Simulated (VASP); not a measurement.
Input of a VASP 6.6.1 run:

File INCAR:

```
PREC     = Accurate       # precision mode
ENCUT    = 500            # plane-wave cutoff, eV
EDIFF    = 1E-6           # SCF threshold, eV
ISMEAR   = 0              # smearing method
SIGMA    = 0.2            # smearing width, eV
LREAL    = F              # projectors in reciprocal space
LASPH    = T              # aspherical terms in the spheres
NELM     = 120            # most SCF steps
ALGO     = Normal         # electronic algorithm
ISIF     = 2              # what is computed and relaxed
LWAVE    = F              # write WAVECAR
LCHARG   = F              # write CHGCAR
GGA      = PE             # functional
NBANDS   = 40             # bands
GGA_COMPAT= F
```

File KPOINTS:

```
Automatic mesh
0
Gamma
  5 5 2
```

File POSCAR:

```
Zr2NbTe4
1.0
    3.7063994497      0.0000000000      0.0000000000
   -1.8531997248      3.2098360800      0.0000000000
    0.0000000000      0.0000000000     16.7239849456
Zr Nb Te
2 1 4
Direct
    0.6666666667      0.3333333333      0.2158796863
    0.3333333333      0.6666666667      0.7841203137
    0.0000000000      0.0000000000      0.5000000000
    0.3333333333      0.6666666667      0.6108246461
    0.6666666667      0.3333333333      0.3891753539
    0.3333333333      0.6666666667      0.1035263926
    0.6666666667      0.3333333333      0.8964736074
```

Potentials or basis: VASP PAW PBE potentials, release 64 (Zr_sv, Nb_sv, Te).

The run is started by

```sh
$ cat potpaw_PBE.64/Zr_sv/POTCAR potpaw_PBE.64/Nb_sv/POTCAR potpaw_PBE.64/Te/POTCAR > POTCAR
$ mpirun -np 1 vasp_std > vasp.out
```

Problem. What does it give for the pressure?

Solution. -0.2 GPa.

Problem. Estimate the largest force.

Solution. 0.064 eV/Å.

Forces in eV/Å, atoms in the order of the input:
```
Zr   0.000  0.000 -0.064
Zr   0.000  0.000  0.064
Nb   0.000  0.000  0.000
Te   0.000  0.000  0.000
Te   0.000  0.000  0.000
Te   0.000  0.000  0.036
Te   0.000  0.000 -0.036
```

Caveat: the k points lie up to 0.39 Å⁻¹ apart, too coarse for converged energies and pressures of a metal; this functional lacks dispersion, which binds layers or chains, so the pressure and a relaxed spacing across them are unreliable.

Time and hardware: the PBE single point behind this (7 atoms in its input) took 3.4 min (wall time) on one MPI rank of Intel Xeon 8259CL. The host was shared, so the time is rough.
